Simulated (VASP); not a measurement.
# GaSb (P1) in VASP: further runs

GaSb is run at these levels: PBE; tasks: single point.

All numbers are computed with VASP 6.6.1; they aren't measurements. Logs are shortened: lines on timing, memory, paths and dates and some standing lists are left out, and cuts for length are marked.

## Step 1: The cell of the first run

The typed cell holds 2 atoms: a = 4.326 Å, b = 4.326 Å, c = 4.326 Å, α = 60.00°, β = 60.00°, γ = 60.00°.

## Step 2: Single point, PBE

The input, INCAR:

```
PREC = Accurate ; ENCUT = 520
EDIFF = 1E-6 ; ISMEAR = 1
SIGMA = 0.02 ; LREAL = F
LASPH = T ; NELM = 80
ALGO = Normal ; ISIF = 2
LWAVE = F ; LCHARG = T
GGA = PE ; LELF = T
LVHAR = T ; NBANDS = 16
```

The input, KPOINTS:

```
regular mesh
0
Gamma
  4 4 4
```

The input, POSCAR:

```
GaSb
1.0
    0.0000000000      3.0590000000      3.0590000000
    3.0590000000      0.0000000000      3.0590000000
    3.0590000000      3.0590000000      0.0000000000
Ga Sb
1 1
Direct
    0.0005400000      0.0033200000      0.0072200000
    0.2598200000      0.2311600000      0.2470000000
```

Potentials or basis: VASP PAW PBE potentials, release 64 (Ga_d, Sb).

Command:

```sh
cat potpaw_PBE.64/Ga_d/POTCAR potpaw_PBE.64/Sb/POTCAR > POTCAR
mpirun -np 1 vasp_std > vasp.out
```

OUTCAR:

```text
PREC = Accurate
   ENCUT = 520
   EDIFF = 1E-6
   ISMEAR = 1
   LREAL = F
   LASPH = T
   NELM = 80
   ISIF = 2
   GGA = PE

 ion  position               nearest neighbor table
   1  0.001  0.003  0.007-   2 2.57   2 2.62   2 2.69   2 2.73
   2  0.260  0.231  0.247-   1 2.57   1 2.62   1 2.69   1 2.73

  LATTYP: Found a face centered cubic cell.
 ALAT       =     6.1180000000

  Lattice vectors:

 A1 = (   0.0000000000,   3.0590000000,   3.0590000000)
 A2 = (   3.0590000000,   0.0000000000,   3.0590000000)
 A3 = (   3.0590000000,   3.0590000000,   0.0000000000)

Analysis of symmetry for initial positions (statically):
[... 5 lines left out ...]
 face centered cubic supercell.

 Subroutine GETGRP returns: Found  1 space group operations
 (whereof  1 operations were pure point group operations)
 out of a pool of 48 trial point group operations.

The static configuration has the point symmetry C_1 .

Analysis of symmetry for dynamics (positions and initial velocities):
[... 5 lines left out ...]
 face centered cubic supercell.

 Subroutine GETGRP returns: Found  1 space group operations
 (whereof  1 operations were pure point group operations)
 out of a pool of 48 trial point group operations.

The dynamic configuration has the point symmetry C_1 .

 Subroutine INISYM returns: Found  1 space group operations
 (whereof  1 operations are pure point group operations),
 and found     1 'primitive' translations

----------------------------------------------------------------------------------------

                                     Primitive cell

  volume of cell :      57.2491

  direct lattice vectors                    reciprocal lattice vectors
     0.000000000  3.059000000  3.059000000    -0.163452109  0.163452109  0.163452109
     3.059000000  0.000000000  3.059000000     0.163452109 -0.163452109  0.163452109
     3.059000000  3.059000000  0.000000000     0.163452109  0.163452109 -0.163452109

  length of vectors
     4.326079287  4.326079287  4.326079287     0.283107357  0.283107357  0.283107357

  position of ions in fractional coordinates (direct lattice)
     0.000540000  0.003320000  0.007220000
     0.259820000  0.231160000  0.247000000

  ion indices of the primitive-cell ions
   primitive index   ion index
                 1           1
                 2           2

----------------------------------------------------------------------------------------

 KPOINTS: regular mesh

Automatic generation of k-mesh.
 Grid dimensions read from file:
 generate k-points for:    4    4    4

 Generating k-lattice:

  Cartesian coordinates                     Fractional coordinates (reciprocal lattice)
    -0.040863027  0.040863027  0.040863027     0.250000000  0.000000000  0.000000000
     0.040863027 -0.040863027  0.040863027     0.000000000  0.250000000  0.000000000
     0.040863027  0.040863027 -0.040863027     0.000000000  0.000000000  0.250000000

  Length of vectors
     0.070776839  0.070776839  0.070776839

  Shift w.r.t. Gamma in fractional coordinates (k-lattice)
     0.000000000  0.000000000  0.000000000

 Subroutine IBZKPT returns following result:
 ===========================================

 Found     36 irreducible k-points:

 Following reciprocal coordinates:
            Coordinates               Weight
  0.000000  0.000000  0.000000      1.000000
  0.250000  0.000000  0.000000      2.000000
  0.000000  0.250000  0.000000      2.000000
  0.000000  0.000000  0.250000      2.000000
  0.250000  0.250000  0.250000      2.000000
  0.500000  0.000000  0.000000      1.000000
[... 16 lines left out ...]
  0.250000  0.500000  0.500000      2.000000
  0.500000  0.000000  0.250000      2.000000
 [... further k-points ...]
   k-points           NKPTS =     36   k-points in BZ     NKDIM =     36   number of bands    NBANDS=     16
   number of dos      NEDOS =    301   number of ions     NIONS =      2
   total plane-waves  NPLWV =  32768
   dimension x,y,z NGX =    32 NGY =   32 NGZ =   32
   dimension x,y,z NGXF=    64 NGYF=   64 NGZF=   64
   ions per type =               1   1
   NGX,Y,Z   is equivalent  to a cutoff of  12.30, 12.30, 12.30 a.u.
   NGXF,Y,Z  is equivalent  to a cutoff of  24.59, 24.59, 24.59 a.u.
 SYSTEM =  unknown system
   PREC   = accura    normal or accurate (medium, high low for compatibility)
   ISTART =      0    job   : 0-new  1-cont  2-samecut
   ICHARG =      2    charge: 1-file 2-atom 10-const
   ISPIN  =      1    spin polarized calculation?
   LNONCOLLINEAR =      F non collinear calculations
   LSORBIT =      F    spin-orbit coupling
   LASPH  =      T    aspherical Exc in radial PAW
   ENCUT  =  520.0 eV  38.22 Ry    6.18 a.u.   8.04  8.04  8.04*2*pi/ulx,y,z
   NELM   =     80;   NELMIN=  2; NELMDL= -5     # of ELM steps
   EDIFF  = 0.1E-05   stopping-criterion for ELM
   LREAL  =      F    real-space projection
   EDIFFG = 0.1E-04   stopping-criterion for IOM
   NSW    =      0    number of steps for IOM
   IBRION =     -1    ionic relax: 0-MD 1-quasi-New 2-CG
   NFREE  =      0    steps in history (QN), initial steepest desc. (CG)
   ISIF   =      2    stress and relaxation
   ISYM   =      2    0-nonsym 1-usesym 2-fastsym
   POTIM  = 0.5000    time-step for ionic-motion
   TEBEG  =    0.0;   TEEND  =   0.0 temperature during run
   PSTRESS=    0.0 pullay stress
   NELECT =      18.0000    total number of electrons
   NUPDOWN=      -1.0000    fix difference up-down
   EMIN   =  10.00;   EMAX   =-10.00  energy-range for DOS
   EFERMI =   0.00;   METHOD = LEGACY
   ISMEAR =     1;   SIGMA  =   0.02  broadening in eV -4-tet -1-fermi 0-gaus
   EFERMI_NEDOS =   21; number of points for ismear=-14 and -15
   IALGO  =     38    algorithm
   IMIX   =      4    mixing-type and parameters
     AMIX     =   0.40;   BMIX     =  1.00
     AMIX_MAG =   1.60;   BMIX_MAG =  1.00
  volume/ion in A,a.u.               =      28.62       193.17
  Fermi-wavevector in a.u.,A,eV,Ry     =   1.113208  2.103657 16.860766  1.239231
  Thomas-Fermi vector in A             =   2.249790
   LORBIT       =      0    0 simple, 1 ext, 2 COOP (PROOUT), +10 PAW based schemes
   GGA     = PE    functional components
   LHFCALC =     F    Hartree Fock is set to
   AEXX    =    0.0000 exact exchange contribution
   IVDW    =     0    specifies the selected vdW correction
   LEPSILON=     F    determine dielectric tensor
   LRPA    =     F    only Hartree local field effects (RPA)
 non-spin polarized calculation
 Methfessel and Paxton  Order N= 1 SIGMA  =   0.02
  energy-cutoff  :      520.00
  volume of cell :       57.25
 maximum number of plane-waves:      1572
   NGX = 17   NGY = 17   NGZ = 17

 number of electron      18.0000001 magnetization

 Free energy of the ion-electron system (eV)
  ---------------------------------------------------
  ext. energy  EPLUGINS =         0.00000000
  ---------------------------------------------------
  free energy    TOTEN  =        -7.11500424 eV

  energy without entropy =       -7.11502236  energy(sigma->0) =       -7.11501028

 E-fermi :   4.9857     XC(G=0):  -9.0605

 val. band max:        4.9688178948   @ k =   0.0000   0.0000   0.0000
 cond. band min:       5.1346435267   @ k =   0.0000   0.5000   0.0000
 fundamental gap:      0.1658256319
 Fermi energy:         4.9856554524

 k-point     1 :       0.0000    0.0000    0.0000
  band No.  band energies     occupation
      1     -10.1661      2.00000
      2     -10.1576      2.00000
      3     -10.1520      2.00000
      4     -10.1084      2.00000
      5     -10.1081      2.00000
      6      -6.5733      2.00000
[... 8 lines left out ...]
     15      13.4808      0.00000
     16      13.4903      0.00000

 k-point     2 :       0.2500    0.0000    0.0000
  band No.  band energies     occupation
      1     -10.1747      2.00000
      2     -10.1544      2.00000
      3     -10.1469      2.00000
      4     -10.1089      2.00000
      5     -10.1082      2.00000
      6      -5.9506      2.00000
[... 8 lines left out ...]
     15      12.3965      0.00000
     16      12.5044      0.00000

 k-point     3 :       0.0000    0.2500    0.0000
  band No.  band energies     occupation
      1     -10.1730      2.00000
      2     -10.1567      2.00000
      3     -10.1498      2.00000
      4     -10.1086      2.00000
      5     -10.1084      2.00000
      6      -5.9793      2.00000
[... 8 lines left out ...]
     15      12.5231      0.00000
     16      12.6148      0.00000

 k-point     4 :       0.0000    0.0000    0.2500
  band No.  band energies     occupation
      1     -10.1724      2.00000
      2     -10.1564      2.00000
      3     -10.1497      2.00000
      4     -10.1086      2.00000
      5     -10.1081      2.00000
      6      -5.9688      2.00000
[... 8 lines left out ...]
     15      12.4576      0.00000
     16      12.5909      0.00000

 k-point     5 :       0.2500    0.2500    0.2500
  band No.  band energies     occupation
      1     -10.1785      2.00000
      2     -10.1497      2.00000
      3     -10.1457      2.00000
      4     -10.1091      2.00000
      5     -10.1088      2.00000
      6      -5.9370      2.00000
[... 8 lines left out ...]
     15      12.3479      0.00000
     16      12.4266      0.00000

 k-point     6 :       0.5000    0.0000    0.0000
  band No.  band energies     occupation
      1     -10.1867      2.00000
      2     -10.1488      2.00000
      3     -10.1430      2.00000
      4     -10.1083      2.00000
      5     -10.1071      2.00000
      6      -4.9107      2.00000
[... 8 lines left out ...]
     15      14.5971      0.00000
     16      14.9114      0.00000
[... 267 lines left out ...]
 k-point    21 :       0.0000    0.2500    0.5000
  band No.  band energies     occupation
      1     -10.1943      2.00000
      2     -10.1446      2.00000
      3     -10.1378      2.00000
      4     -10.1136      2.00000
      5     -10.1060      2.00000
      6      -4.6789      2.00000
[... 8 lines left out ...]
     15      14.8690      0.00000
     16      15.2436      0.00000

 k-point    22 :      -0.2500    0.2500   -0.2500
  band No.  band energies     occupation
      1     -10.1926      2.00000
      2     -10.1452      2.00000
      3     -10.1381      2.00000
      4     -10.1142      2.00000
      5     -10.1063      2.00000
      6      -4.7091      2.00000
[... 8 lines left out ...]
     15      15.1158      0.00000
     16      15.2684      0.00000

 k-point    23 :       0.2500    0.5000    0.5000
  band No.  band energies     occupation
      1     -10.1952      2.00000
      2     -10.1429      2.00000
      3     -10.1336      2.00000
      4     -10.1144      2.00000
      5     -10.1068      2.00000
      6      -4.5882      2.00000
[... 8 lines left out ...]
     15      14.9830      0.00000
     16      15.4454      0.00000

 k-point    24 :       0.5000    0.0000    0.2500
  band No.  band energies     occupation
      1     -10.1933      2.00000
      2     -10.1414      2.00000
      3     -10.1383      2.00000
      4     -10.1135      2.00000
      5     -10.1066      2.00000
      6      -4.6213      2.00000
[... 8 lines left out ...]
     15      14.9001      0.00000
     16      15.3604      0.00000

 [... further k-points ...]
[... 5 lines left out ...]
  --------------------------------------------------------------------------------------
  -------------------------------------------------------------------------------------
  Total        1.2182930      1.2254669      1.2242833      0.3111156      0.7873284      0.0944821
  in kB       34.0952530     34.2960219     34.2628977      8.7069069     22.0342404      2.6441849
  external PRESSURE =      34.2180576 kB  Pullay stress =       0.0000000 kB

 VOLUME and BASIS-vectors are now :
 -----------------------------------------------------------------------------
  energy-cutoff  :      520.00
  volume of cell :       57.25
      direct lattice vectors                 reciprocal lattice vectors
     0.000000000  3.059000000  3.059000000    -0.163452109  0.163452109  0.163452109
     3.059000000  0.000000000  3.059000000     0.163452109 -0.163452109  0.163452109
     3.059000000  3.059000000  0.000000000     0.163452109  0.163452109 -0.163452109

 POSITION                                       TOTAL-FORCE (eV/Angst)
 -----------------------------------------------------------------------------------
      0.03224      0.02374      0.01181        -0.760704     -0.141056     -0.311739
      1.46269      1.55036      1.50191         0.760704      0.141056      0.311739
 -----------------------------------------------------------------------------------
    total drift:                               -0.000087     -0.000207      0.000097

  FREE ENERGIE OF THE ION-ELECTRON SYSTEM (eV)
  ---------------------------------------------------
  free  energy   TOTEN  =        -7.1150042392 eV

  energy  without entropy=       -7.1150223594  energy(sigma->0) =       -7.11501028
```

Run time: 40 s. Hardware: 1 thread of Intel Xeon 8259CL, shared host; peak memory 0.19 GiB.

What came out:

```yaml
Free_energy: -7.1150 eV
Pressure: 3.4 GPa
Largest_force: 0.834 eV/Å
Band_gap_on_the_k_mesh: 0.17 eV, indirect (least direct gap 0.23 eV)
```

Forces in eV/Å, atoms in the order of the input:
```
Ga  -0.761 -0.141 -0.312
Sb   0.761  0.141  0.312
```

Caveat: the k points lie up to 0.44 Å⁻¹ apart; spin-orbit coupling is left out, which moves the levels of the heavy elements.

## Step 3: Single point, PBE

The input, INCAR:

```
SYSTEM = GaSb
ALGO = Normal
EDIFF = 1E-6
ENCUT = 520
GGA = PE
ISIF = 2
ISMEAR = 1
LASPH = .TRUE.
LCHARG = .FALSE.
LREAL = .FALSE.
LWAVE = .FALSE.
NBANDS = 16
NELM = 80
PREC = Accurate
SIGMA = 0.02
```

The input, KPOINTS:

```
k-points
0
G
  4 4 4
  0 0 0
```

Edit POSCAR of step 2 so:

```diff
@@ -9,2 +9,2 @@
     0.0005400000      0.0033200000      0.0072200000
-    0.2598200000      0.2311600000      0.2470000000
+    0.2590027395      0.2319772605      0.2478172605
```

Potentials or basis: VASP PAW PBE potentials, release 64 (Ga_d, Sb).

Command:

```sh
cat potpaw_PBE.64/Ga_d/POTCAR potpaw_PBE.64/Sb/POTCAR > POTCAR
mpirun -np 1 vasp_std > vasp.out
```

OUTCAR:

```text
SYSTEM = GaSb
   EDIFF = 1E-6
   ENCUT = 520
   GGA = PE
   ISIF = 2
   ISMEAR = 1
   LASPH = .TRUE.
   LREAL = .FALSE.
   NELM = 80
   PREC = Accurate

 ion  position               nearest neighbor table
   1  0.001  0.003  0.007-   2 2.57   2 2.62   2 2.68   2 2.73
   2  0.259  0.232  0.248-   1 2.57   1 2.62   1 2.68   1 2.73

  LATTYP: Found a face centered cubic cell.
 ALAT       =     6.1180000000

  Lattice vectors:

 A1 = (   0.0000000000,   3.0590000000,   3.0590000000)
 A2 = (   3.0590000000,   0.0000000000,   3.0590000000)
 A3 = (   3.0590000000,   3.0590000000,   0.0000000000)

Analysis of symmetry for initial positions (statically):
[... 5 lines left out ...]
 face centered cubic supercell.

 Subroutine GETGRP returns: Found  1 space group operations
 (whereof  1 operations were pure point group operations)
 out of a pool of 48 trial point group operations.

The static configuration has the point symmetry C_1 .

Analysis of symmetry for dynamics (positions and initial velocities):
[... 5 lines left out ...]
 face centered cubic supercell.

 Subroutine GETGRP returns: Found  1 space group operations
 (whereof  1 operations were pure point group operations)
[... 144 lines left out ...]
  ext. energy  EPLUGINS =         0.00000000
  ---------------------------------------------------
  free energy    TOTEN  =        -7.11870272 eV

  energy without entropy =       -7.11872085  energy(sigma->0) =       -7.11870876

 E-fermi :   4.9830     XC(G=0):  -9.0604

 val. band max:        4.9661398089   @ k =   0.0000   0.0000   0.0000
 cond. band min:       5.1410729051   @ k =   0.0000   0.5000   0.0000
 fundamental gap:      0.1749330962
 Fermi energy:         4.9829770985

 k-point     1 :       0.0000    0.0000    0.0000
  band No.  band energies     occupation
      1     -10.1641      2.00000
      2     -10.1558      2.00000
      3     -10.1508      2.00000
      4     -10.1069      2.00000
      5     -10.1065      2.00000
      6      -6.5728      2.00000
[... 433 lines left out ...]
      3     -10.1370      2.00000
      4     -10.1120      2.00000
      5     -10.1051      2.00000
      6      -4.6227      2.00000
[... 8 lines left out ...]
     15      14.9054      0.00000
     16      15.3587      0.00000

 [... further k-points ...]
[... 5 lines left out ...]
  --------------------------------------------------------------------------------------
  -------------------------------------------------------------------------------------
  Total        1.2160321      1.2156307      1.2156925      0.3108146      0.7486654      0.0905647
  in kB       34.0319785     34.0207437     34.0224743      8.6984851     20.9522148      2.5345524
  external PRESSURE =      34.0250655 kB  Pullay stress =       0.0000000 kB

 VOLUME and BASIS-vectors are now :
 -----------------------------------------------------------------------------
  energy-cutoff  :      520.00
  volume of cell :       57.25
      direct lattice vectors                 reciprocal lattice vectors
     0.000000000  3.059000000  3.059000000    -0.163452109  0.163452109  0.163452109
     3.059000000  0.000000000  3.059000000     0.163452109 -0.163452109  0.163452109
     3.059000000  3.059000000  0.000000000     0.163452109  0.163452109 -0.163452109

 POSITION                                       TOTAL-FORCE (eV/Angst)
 -----------------------------------------------------------------------------------
      0.03224      0.02374      0.01181        -0.719050     -0.137867     -0.309447
      1.46769      1.55036      1.50191         0.719050      0.137867      0.309447
 -----------------------------------------------------------------------------------
    total drift:                               -0.000092     -0.000203      0.000100

  FREE ENERGIE OF THE ION-ELECTRON SYSTEM (eV)
  ---------------------------------------------------
  free  energy   TOTEN  =        -7.1187027202 eV

  energy  without entropy=       -7.1187208455  energy(sigma->0) =       -7.11870876
```

OSZICAR:

```text
N       E                     dE             d eps       ncg     rms          rms(c)
DAV:   1     0.829103847900E+02    0.82910E+02   -0.85117E+03  1152   0.138E+03
DAV:   2    -0.565433096159E+00   -0.83476E+02   -0.80012E+02  1384   0.302E+02
DAV:   3    -0.706307679590E+01   -0.64976E+01   -0.64847E+01  1288   0.649E+01
DAV:   4    -0.718153470859E+01   -0.11846E+00   -0.11844E+00  1552   0.101E+01
DAV:   5    -0.718404358494E+01   -0.25089E-02   -0.25088E-02  1336   0.131E+00    0.325E+00
DAV:   6    -0.713135801370E+01    0.52686E-01   -0.71050E-02  1696   0.403E+00    0.196E+00
DAV:   7    -0.711645815954E+01    0.14900E-01   -0.48621E-02  1440   0.168E+00    0.389E-01
DAV:   8    -0.711797800463E+01   -0.15198E-02   -0.52517E-03  1512   0.794E-01    0.103E-01
DAV:   9    -0.711862025482E+01   -0.64225E-03   -0.86045E-04  1288   0.232E-01    0.340E-02
DAV:  10    -0.711867359817E+01   -0.53343E-04   -0.52404E-05  1584   0.468E-02    0.955E-03
DAV:  11    -0.711870173848E+01   -0.28140E-04   -0.36754E-05  1272   0.412E-02    0.725E-03
DAV:  12    -0.711870288503E+01   -0.11465E-05   -0.21188E-06  1576   0.976E-03    0.779E-04
DAV:  13    -0.711870272016E+01    0.16487E-06   -0.77020E-08  1000   0.300E-03
   1 F= -.71187027E+01 E0= -.71187088E+01  d E =0.181253E-04
```

It took 41 s on 1 thread of Intel Xeon 8259CL, shared host; peak memory 0.19 GiB.

What came out:

| Quantity | Value |
| --- | --- |
| Free energy | -7.1187 eV |
| Pressure | 3.4 GPa |
| Largest force | 0.795 eV/Å |
| Band gap on the k mesh | 0.17 eV, indirect (least direct gap 0.22 eV) |

Forces on the atoms (eV/Å):
```
Ga  -0.719 -0.138 -0.309
Sb   0.719  0.138  0.309
```

Stress tensor (GPa, compression positive):
```
3.40 0.87 0.25
0.87 3.40 2.10
0.25 2.10 3.40
```

Levels at points of the mesh, in eV from the valence-band top:
```
           k point  band 6  band 7  band 8  band 9  band 10  band 11  band 12  band 13
(0.00, 0.00, 0.00)  -11.54   -0.37   -0.05    0.00     0.22     2.49     2.68     2.95
(0.50, 0.00, 0.00)   -9.88   -6.54   -1.41   -0.99     0.40     3.38     4.02     6.43
(0.00, 0.50, 0.00)  -10.00   -6.17   -1.40   -1.07     0.17     3.37     3.83     6.32
(0.00, 0.00, 0.50)   -9.96   -6.31   -1.44   -1.00     0.26     3.33     3.95     6.36
(0.50, 0.50, 0.50)   -9.81   -6.71   -1.33   -1.06     0.51     3.54     3.96     6.49
(0.50, 0.50, 0.00)   -9.08   -6.89   -2.67   -2.59     0.81     1.19     8.56     8.70
(0.00, 0.50, 0.50)   -9.10   -6.85   -2.74   -2.55     0.73     1.28     8.46     8.79
(0.50, 0.00, 0.50)   -9.08   -6.90   -2.63   -2.62     0.83     1.17     8.61     8.64
```

Caveat: the k points lie up to 0.44 Å⁻¹ apart; spin-orbit coupling is left out, which moves the levels of the heavy elements. A k mesh can miss the band edges.
